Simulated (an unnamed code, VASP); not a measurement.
# SiW6 in VASP and in the unnamed code

```
CELL_PARAMETERS angstrom
4.46825 0.00000 0.00000
-2.23413 3.86962 0.00000
0.00000 0.00000 21.72591
ATOMIC_POSITIONS crystal
W 0.66667 0.33333 0.18411
W 0.33333 0.66667 0.22609
W 0.00000 0.00000 0.26807
W 0.66667 0.33333 0.30709
W 0.33333 0.66667 0.34670
W 0.00000 0.00000 0.38322
Si 0.44444 0.88889 0.51210
```

Alike in both runs: task single point; functional PBE; dispersion D3(BJ); k mesh 6 × 6 × 1; occupations gaussian, width 0.1 eV; no spin polarisation.

```csv
,VASP,unnamed code
version,VASP 6.6.1,unnamed code
potentials or method,"VASP PAW PBE potentials, release 64 (W_sv, Si)","scalar-relativistic, plane waves, PAW"
plane-wave cutoff (eV),520,420
valence electrons in the cell,88,88
```

```csv
,VASP,unnamed code,unnamed code less VASP
gap on the k mesh at the Fermi level (eV),none,none,-
rms of the force components (eV/Å),0.837,0.828,-0.0088
"work function, face that differs most (eV)",3.94,3.94,-0.002
```

Atom by atom the forces differ by 0.022 eV/Å (rms over components). A gap of «none» marks a metal or a gap that the smearing closes. The unnamed code's warnings: dispersion switch in reach, vacuum below fermi.

Neither program's run includes spin-orbit coupling.

Run times:

|  | VASP | unnamed code |
| --- | --- | --- |
| wall time | not given | 76 s |
| run on | 1 core | 1 thread |
| processor | Intel Xeon 8259CL | Arm Neoverse N1 |
| launch command | `mpirun -np 1 vasp_std > vasp.out` | `dft run input.yaml --threads 1 --pin off --max-ram 3072MiB --backend cpu --events-out ev --progress --plain --runs-dir out` |

Each run was timed once on a shared host, so it is rough. A run may also have computed things that aren't shown. The unnamed code was a development build.
